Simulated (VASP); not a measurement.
# Ni (Fm-3m) in VASP: a series of runs

Runs on Ni. Level: r2SCAN. Tasks: single point.

All numbers are computed with VASP 6.6.1; they aren't measurements. Logs are shortened: lines on timing, memory, paths and dates and some standing lists are left out, and cuts for length are marked.

### 1 The cell of the first run

Symmetry: Fm-3m, No. 225, cubic system. The conventional cell has a = 3.476 Å, b = 3.476 Å, c = 3.476 Å, α = 90.00°, β = 90.00°, γ = 90.00°. Within 3.2 Å of Ni (site symmetry m-3m) lie 12 Ni at 2.46 Å.

### 2 Single point, r2SCAN, collinear spin, ferromagnetic start

Input file POSCAR:

```
Ni
1.0
    0.0000000000      1.7380692794      1.7380692794
    1.7380692794      0.0000000000      1.7380692794
    1.7380692794      1.7380692794      0.0000000000
Ni
1
Direct
    0.0000000000      0.0000000000      0.0000000000
```

Input file INCAR.step1:

```
SYSTEM = Ni
  PREC = Accurate
  ENCUT = 520
  ISMEAR = -1
  SIGMA = 0.05
  LREAL = .False.
  LASPH = .True.
  NELM = 150
  ISPIN = 2
  MAGMOM = 0.776
  LMAXMIX = 4
  NBANDS = 15
  GGA = PE
  ALGO = Normal
  EDIFF = 1E-4
  LWAVE = .True.
  LCHARG = .False.
```

Input file INCAR.step2:

```
SYSTEM = Ni
  PREC = Accurate
  ENCUT = 520
  EDIFF = 1E-7
  ISMEAR = -1
  SIGMA = 0.05
  LREAL = .False.
  LASPH = .True.
  NELM = 150
  ALGO = Normal
  ISIF = 2
  LWAVE = .False.
  LCHARG = .True.
  ISPIN = 2
  MAGMOM = 0.776
  LORBIT = 11
  LMAXMIX = 4
  METAGGA = R2SCAN
  LMIXTAU = .True.
  LELF = .True.
  LVHAR = .True.
  NBANDS = 15
  ISTART = 1
```

Input file KPOINTS:

```
Automatic mesh
0
Gamma
  25 25 25
  0 0 0
```

Potentials or basis: VASP PAW PBE potentials, release 64 (Ni).

The run is started by

```
$ cat potpaw_PBE.64/Ni/POTCAR > POTCAR
$ cp INCAR.step1 INCAR
$ mpirun -np 1 vasp_std > vasp.out
$ cp INCAR.step2 INCAR
$ mpirun -np 1 vasp_std > vasp.out
```

OUTCAR:

```text
SYSTEM = Ni
   PREC = Accurate
   ENCUT = 520
   EDIFF = 1E-7
   ISMEAR = -1
   LREAL = .False.
   LASPH = .True.
   NELM = 150
   ISIF = 2
   ISPIN = 2
   LORBIT = 11
   METAGGA = R2SCAN
   ISTART = 1

 ion  position               nearest neighbor table
   1  0.000  0.000  0.000-

  LATTYP: Found a face centered cubic cell.
 ALAT       =     3.4761385588

  Lattice vectors:

 A1 = (   0.0000000000,   1.7380692794,   1.7380692794)
 A2 = (   1.7380692794,   0.0000000000,   1.7380692794)
 A3 = (   1.7380692794,   1.7380692794,   0.0000000000)

Analysis of symmetry for initial positions (statically):
=====================================================================
 Subroutine PRICEL returns:
 Original cell was already a primitive cell.

 Routine SETGRP: Setting up the symmetry group for a
 face centered cubic supercell.

 Subroutine GETGRP returns: Found 48 space group operations
 (whereof 48 operations were pure point group operations)
 out of a pool of 48 trial point group operations.

The static configuration has the point symmetry O_h .

Analysis of symmetry for dynamics (positions and initial velocities):
=====================================================================
 Subroutine PRICEL returns:
 Original cell was already a primitive cell.

 Routine SETGRP: Setting up the symmetry group for a
 face centered cubic supercell.

 Subroutine GETGRP returns: Found 48 space group operations
 (whereof 48 operations were pure point group operations)
 out of a pool of 48 trial point group operations.

The dynamic configuration has the point symmetry O_h .

Analysis of structural, dynamic, and magnetic symmetry:
=====================================================================
 Subroutine PRICEL returns:
 Original cell was already a primitive cell.

 Routine SETGRP: Setting up the symmetry group for a
 face centered cubic supercell.

 Subroutine GETGRP returns: Found 48 space group operations
 (whereof 48 operations were pure point group operations)
 out of a pool of 48 trial point group operations.

The overall configuration has the point symmetry O_h .

 Subroutine INISYM returns: Found 48 space group operations
 (whereof 48 operations are pure point group operations),
 and found     1 'primitive' translations

----------------------------------------------------------------------------------------

                                     Primitive cell

  volume of cell :      10.5010

  direct lattice vectors                    reciprocal lattice vectors
     0.000000000  1.738069279  1.738069279    -0.287675529  0.287675529  0.287675529
     1.738069279  0.000000000  1.738069279     0.287675529 -0.287675529  0.287675529
     1.738069279  1.738069279  0.000000000     0.287675529  0.287675529 -0.287675529

  length of vectors
     2.458001147  2.458001147  2.458001147     0.498268633  0.498268633  0.498268633

  position of ions in fractional coordinates (direct lattice)
     0.000000000  0.000000000  0.000000000

  ion indices of the primitive-cell ions
   primitive index   ion index
                 1           1

----------------------------------------------------------------------------------------

 KPOINTS: Automatic mesh

Automatic generation of k-mesh.
 Grid dimensions read from file:
 generate k-points for:   25   25   25

 Generating k-lattice:

  Cartesian coordinates                     Fractional coordinates (reciprocal lattice)
    -0.011507021  0.011507021  0.011507021     0.040000000  0.000000000  0.000000000
     0.011507021 -0.011507021  0.011507021     0.000000000  0.040000000  0.000000000
     0.011507021  0.011507021 -0.011507021     0.000000000  0.000000000  0.040000000

  Length of vectors
     0.019930745  0.019930745  0.019930745

  Shift w.r.t. Gamma in fractional coordinates (k-lattice)
     0.000000000  0.000000000  0.000000000

 Subroutine IBZKPT returns following result:
 ===========================================

 Found    455 irreducible k-points:

 Following reciprocal coordinates:
            Coordinates               Weight
  0.000000  0.000000  0.000000      1.000000
  0.040000  0.000000  0.000000      8.000000
  0.080000  0.000000  0.000000      8.000000
  0.120000  0.000000  0.000000      8.000000
  0.160000  0.000000  0.000000      8.000000
  0.200000  0.000000  0.000000      8.000000
[... 16 lines left out ...]
  0.400000  0.040000  0.000000     24.000000
  0.440000  0.040000  0.000000     24.000000
 [... further k-points ...]
   k-points           NKPTS =    455   k-points in BZ     NKDIM =    455   number of bands    NBANDS=     15
   number of dos      NEDOS =    301   number of ions     NIONS =      1
   total plane-waves  NPLWV =   5832
   dimension x,y,z NGX =    18 NGY =   18 NGZ =   18
   dimension x,y,z NGXF=    36 NGYF=   36 NGZF=   36
   ions per type =               1
   NGX,Y,Z   is equivalent  to a cutoff of  12.17, 12.17, 12.17 a.u.
   NGXF,Y,Z  is equivalent  to a cutoff of  24.35, 24.35, 24.35 a.u.
 SYSTEM =  Ni
   PREC   = accura    normal or accurate (medium, high low for compatibility)
   ISTART =      1    job   : 0-new  1-cont  2-samecut
   ICHARG =      0    charge: 1-file 2-atom 10-const
   ISPIN  =      2    spin polarized calculation?
   LNONCOLLINEAR =      F non collinear calculations
   LSORBIT =      F    spin-orbit coupling
   LASPH  =      T    aspherical Exc in radial PAW
   ENCUT  =  520.0 eV  38.22 Ry    6.18 a.u.   4.57  4.57  4.57*2*pi/ulx,y,z
   NELM   =    150;   NELMIN=  2; NELMDL=  0     # of ELM steps
   EDIFF  = 0.1E-06   stopping-criterion for ELM
   LREAL  =      F    real-space projection
   EDIFFG = 0.1E-05   stopping-criterion for IOM
   NSW    =      0    number of steps for IOM
   IBRION =     -1    ionic relax: 0-MD 1-quasi-New 2-CG
   NFREE  =      0    steps in history (QN), initial steepest desc. (CG)
   ISIF   =      2    stress and relaxation
   ISYM   =      2    0-nonsym 1-usesym 2-fastsym
   POTIM  = 0.5000    time-step for ionic-motion
   TEBEG  =    0.0;   TEEND  =   0.0 temperature during run
   PSTRESS=    0.0 pullay stress
   NELECT =      10.0000    total number of electrons
   NUPDOWN=      -1.0000    fix difference up-down
   EMIN   =  10.00;   EMAX   =-10.00  energy-range for DOS
   EFERMI =   0.00;   METHOD = LEGACY
   ISMEAR =    -1;   SIGMA  =   0.05  broadening in eV -4-tet -1-fermi 0-gaus
   EFERMI_NEDOS =   21; number of points for ismear=-14 and -15
   IALGO  =     38    algorithm
   IMIX   =      4    mixing-type and parameters
     AMIX     =   0.40;   BMIX     =  1.00
     AMIX_MAG =   1.60;   BMIX_MAG =  1.00
  volume/ion in A,a.u.               =      10.50        70.86
  Fermi-wavevector in a.u.,A,eV,Ry     =   1.610637  3.043663 35.295587  2.594152
  Thomas-Fermi vector in A             =   2.706156
   LORBIT       =     11    0 simple, 1 ext, 2 COOP (PROOUT), +10 PAW based schemes
   METAGGA = R2SCAN    functional components
   LHFCALC =     F    Hartree Fock is set to
   AEXX    =    0.0000 exact exchange contribution
   IVDW    =     0    specifies the selected vdW correction
   LEPSILON=     F    determine dielectric tensor
   LRPA    =     F    only Hartree local field effects (RPA)
 spin polarized calculation
  energy-cutoff  :      520.00
  volume of cell :       10.50
 maximum number of plane-waves:       296
   NGX =  9   NGY =  9   NGZ =  9

 number of electron       9.9999999 magnetization       0.7265155

 Free energy of the ion-electron system (eV)
  ---------------------------------------------------
  ext. energy  EPLUGINS =         0.00000000
  ---------------------------------------------------
  free energy    TOTEN  =       -11.94865610 eV

  energy without entropy =      -11.93826653  energy(sigma->0) =      -11.94346132

 E-fermi :   9.8306     XC(G=0): -14.6302

 val. band max:        9.8302299035   @ k =   0.3600   0.1600   0.0000
 cond. band min:       9.8308219499   @ k =  -0.2800   0.2800   0.1200
 fundamental gap:      0.0005920465
 Fermi energy:         9.8305720488

 spin component 1

 k-point     1 :       0.0000    0.0000    0.0000
  band No.  band energies     occupation
      1       0.1631      1.00000
      2       6.7922      1.00000
      3       6.7922      1.00000
      4       6.7922      1.00000
      5       8.1395      1.00000
      6       8.1395      1.00000
      7      34.6804      0.00000
      8      39.1150      0.00000
      9      39.1150      0.00000
     10      39.1155      0.00000
     11      41.8580      0.00000
     12      41.8580      0.00000
     13      41.8580      0.00000
     14      45.2136      0.00000
     15      51.8388      0.00000
[... 397 lines left out ...]
 k-point    24 :       0.4400    0.0400    0.0000
  band No.  band energies     occupation
      1       4.3118      1.00000
      2       6.8710      1.00000
      3       6.9256      1.00000
      4       8.0650      1.00000
      5       8.7369      1.00000
      6       9.1234      1.00000
      7      17.0901      0.00000
      8      32.9869      0.00000
      9      35.0307      0.00000
     10      36.1288      0.00000
     11      39.3676      0.00000
     12      40.2206      0.00000
     13      45.6037      0.00000
     14      52.3391      0.00000
     15      55.6105      0.00000

 [... further k-points ...]

 spin component 2

 k-point     1 :       0.0000    0.0000    0.0000
  band No.  band energies     occupation
      1      -0.0871      1.00000
      2       8.1210      1.00000
      3       8.1211      1.00000
      4       8.1211      1.00000
      5       8.8978      1.00000
      6       8.8978      1.00000
      7      34.4242      0.00000
      8      39.2263      0.00000
      9      39.2264      0.00000
     10      39.2264      0.00000
     11      42.1595      0.00000
     12      42.1596      0.00000
     13      42.1596      0.00000
     14      45.2993      0.00000
     15      52.7327      0.00000
[... 397 lines left out ...]
 k-point    24 :       0.4400    0.0400    0.0000
  band No.  band energies     occupation
      1       4.8626      1.00000
      2       7.7641      1.00000
      3       7.8604      1.00000
      4       8.4468      1.00000
      5       9.9596      0.07034
      6      10.0583      0.01041
      7      17.6325      0.00000
      8      32.9011      0.00000
      9      35.2759      0.00000
     10      36.4086      0.00000
     11      39.5143      0.00000
     12      40.4162      0.00000
     13      45.9526      0.00000
     14      54.7188      0.00000
     15      56.2790      0.00000

 [... further k-points ...]

------------------------ aborting loop because EDIFF is reached ----------------------------------------

  FORCE on cell =-STRESS in cart. coord.  units (eV):
  Direction    XX          YY          ZZ          XY          YZ          ZX
  --------------------------------------------------------------------------------------
  -------------------------------------------------------------------------------------
  Total        0.0474534      0.0474534      0.0474534      0.0000000      0.0000000      0.0000000
  in kB        7.2401355      7.2401355      7.2401355      0.0000000      0.0000000      0.0000000
  external PRESSURE =       7.2401355 kB  Pullay stress =       0.0000000 kB

 VOLUME and BASIS-vectors are now :
 -----------------------------------------------------------------------------
  energy-cutoff  :      520.00
  volume of cell :       10.50
      direct lattice vectors                 reciprocal lattice vectors
     0.000000000  1.738069279  1.738069279    -0.287675529  0.287675529  0.287675529
     1.738069279  0.000000000  1.738069279     0.287675529 -0.287675529  0.287675529
     1.738069279  1.738069279  0.000000000     0.287675529  0.287675529 -0.287675529

 POSITION                                       TOTAL-FORCE (eV/Angst)
 -----------------------------------------------------------------------------------
      0.00000      0.00000      0.00000         0.000000      0.000000      0.000000
 -----------------------------------------------------------------------------------
    total drift:                               -0.000000     -0.000000      0.000000

  FREE ENERGIE OF THE ION-ELECTRON SYSTEM (eV)
  ---------------------------------------------------
  free  energy   TOTEN  =       -11.9486560962 eV

  energy  without entropy=      -11.9382665349  energy(sigma->0) =      -11.94346132

 total charge

# of ion       s       p       d       tot
------------------------------------------
    1        0.530   0.552   8.329   9.411

 magnetization (x)

# of ion       s       p       d       tot
------------------------------------------
    1       -0.010  -0.043   0.797   0.745
```

Run time: 17 min. Hardware: 1 thread of Intel Xeon 8259CL, shared host; peak memory 0.22 GiB.

What came out:

```
Free energy                                           : -11.9487 eV
Pressure                                              : 0.7 GPa
Net moment                                            : 0.73 μB per cell
Site moments                                          : Ni +0.74 μB
Valence electrons inside the program's atomic spheres : Ni 9.41
```

Caveat: the PAW data sets were made with another functional, which shifts forces and pressure a little.

### 3 Single point, r2SCAN, collinear spin, ferromagnetic start (10.50 Å³/atom)

POSCAR is that of step 2.

Input file INCAR.step1:

```
PREC = Accurate
ENCUT = 520
ISMEAR = -1
SIGMA = 0.05
LREAL = F
LASPH = T
NELM = 150
ISPIN = 2
MAGMOM = 0.807
LMAXMIX = 4
NBANDS = 15
GGA = PE
ALGO = Normal
EDIFF = 1E-4
LWAVE = T
LCHARG = F
```

Input file INCAR.step2:

```
PREC = Accurate
ENCUT = 520
EDIFF = 1E-6
ISMEAR = -1
SIGMA = 0.05
LREAL = F
LASPH = T
NELM = 150
ALGO = Normal
ISIF = 2
LWAVE = F
LCHARG = F
ISPIN = 2
MAGMOM = 0.807
LORBIT = 11
LMAXMIX = 4
METAGGA = R2SCAN
LMIXTAU = T
NBANDS = 15
ISTART = 1
```

Input file KPOINTS:

```
Automatic mesh
0
Gamma
  25 25 25
```

Potentials or basis: VASP PAW PBE potentials, release 64 (Ni).

The run is started by

```
$ cat potpaw_PBE.64/Ni/POTCAR > POTCAR
$ cp INCAR.step1 INCAR
$ mpirun -np 1 vasp_std > vasp.out
$ cp INCAR.step2 INCAR
$ mpirun -np 1 vasp_std > vasp.out
```

It took 13 min on 1 thread of Intel Xeon 8259CL, shared host; peak memory 0.22 GiB.

The run converged. Its results:

```yaml
Free_energy: -11.9487 eV
Pressure: 1.0 GPa
Net_moment: 0.73 μB per cell
Site_moments: Ni +0.74 μB
Valence_electrons_inside_the_program's_atomic_spheres: Ni 9.41
```

Levels at points of the mesh, in eV from the Fermi level:
Spin up:
```tsv
k point	band 3	band 4	band 5	band 6	band 7	band 8
(0.00, 0.00, 0.00)	-3.04	-3.04	-1.69	-1.69	24.85	29.28
```
Spin down:
```tsv
k point	band 1	band 2	band 3	band 4	band 5	band 6	band 7	band 8	band 9
(0.00, 0.00, 0.00)	-9.92	-1.71	-1.71	-1.71	-0.93	-0.93	24.59	29.40	29.40
```

Caveat: the PAW data sets were made with another functional, which shifts forces and pressure a little.
